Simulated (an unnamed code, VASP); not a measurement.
GaN: VASP beside the unnamed code

```xyz
4
Lattice="3.0414 0.0000 0.0000 -1.5207 2.6339 0.0000 0.0000 0.0000 4.5217" Properties=species:S:1:pos:R:3 pbc="T T T"
Ga    0.0000    1.7560    4.5185
Ga    1.5207    0.8780    2.2577
N     0.0000    1.7560    1.6988
N     1.5207    0.8780    3.9597
```

Alike in both runs: task single point; functional LDA; k mesh 12 × 12 × 6; occupations gaussian, width 0.05 eV; no spin polarisation.

```csv
,VASP,unnamed code
version,VASP 6.6.1,unnamed code
potentials or method,"VASP PAW LDA potentials, release 64 (Ga_d, N)","scalar-relativistic, plane waves, PAW"
plane-wave cutoff (eV),520,520
valence electrons in the cell,36,36
```

|  | VASP | unnamed code | unnamed code less VASP |
| --- | --- | --- | --- |
| gap on the k mesh at the Fermi level (eV) | 3.36 | 3.35 | -0.007 |
| least direct gap on the mesh (eV) | 3.36 | 3.35 | -0.007 |
| rms of the force components (eV/Å) | 1.848 | 1.819 | -0.0296 |

LDA's correlation is that of Perdew and Zunger in VASP and of Perdew and Wang (1992) in the unnamed code. Atom by atom the forces differ by 0.030 eV/Å (rms over components).

Cost of the runs:

|  | VASP | unnamed code |
| --- | --- | --- |
| wall time | not given | 12 s |
| run on | 1 core | 1 thread |
| processor | Intel Xeon 6975P-C (Granite Rapids) | Arm Neoverse N1 |
| launch command | `mpirun -np 1 vasp_std > vasp.out` | `dft run input.yaml --threads 1 --pin off --max-ram 2048MiB --backend cpu --events-out ev --progress --plain --runs-dir out` |

Each run was timed once on a host shared with other jobs, which can slow it. A time includes anything else that the run computed. The unnamed code was a development build.
